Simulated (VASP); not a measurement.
Set up this calculation in VASP 6.6.1, as the native input.

| Property | Result |
| --- | --- |
| Task | single point |
| Functional | PBE |
| Potentials or basis | VASP PAW PBE potentials, release 64 (In_d, Sb, As) |
| Cutoff | 500 eV |
| k mesh | 6 × 4 × 4 |
| Occupations | gaussian, width 0.1 eV |
| Spin | no spin polarisation |
| Dipole correction | no |
| Further INCAR settings | ALGO = Normal; EDIFF = 1e-06; NBANDS = 26 |

The structure of In2SbAs lies in POSCAR:

```
In2SbAs
1.0
    2.9611824900      0.0000000000      0.0000000000
    0.0000000000      5.6991859600      0.0000000000
    0.0000000000      0.0000000000      6.2206137300
In Sb As
2 1 1
Direct
    0.0000000000      0.0000000000      0.0000000000
    0.0000000000      0.0000000000      0.5000000000
    0.0000000000      0.5000000000      0.8750000000
    0.0000000000      0.5000000000      0.3750000000
```

These files were run (other wordings do the same):

INCAR

```
SYSTEM = In2SbAs
PREC = Accurate
ENCUT = 500
EDIFF = 1E-6
ISMEAR = 0
SIGMA = 0.1
LREAL = .FALSE.
LASPH = .TRUE.
NELM = 120
ALGO = Normal
ISIF = 2
LWAVE = .FALSE.
LCHARG = .FALSE.
GGA = PE
NBANDS = 26
GGA_COMPAT = .FALSE.
```

KPOINTS

```
regular mesh
0
G
  6 4 4
  0 0 0
```

Potentials or basis: VASP PAW PBE potentials, release 64 (In_d, Sb, As).

Run with:

```console
$ cat potpaw_PBE.64/In_d/POTCAR potpaw_PBE.64/Sb/POTCAR potpaw_PBE.64/As/POTCAR > POTCAR
$ mpirun -np 1 vasp_std > vasp.out
```

Results of the run:

```
Pressure               : 1.1 GPa
Largest force          : 0.202 eV/Å
Band gap on the k mesh : zero (bands 18 and 19 overlap by 2.44 eV)
```

Caveat: spin-orbit coupling is left out, which moves the levels of the heavy elements.

Wall time 64 s on 1 thread of Oxide Virtual Turin-like Processor, on a shared host, peak memory 0.23 GiB.
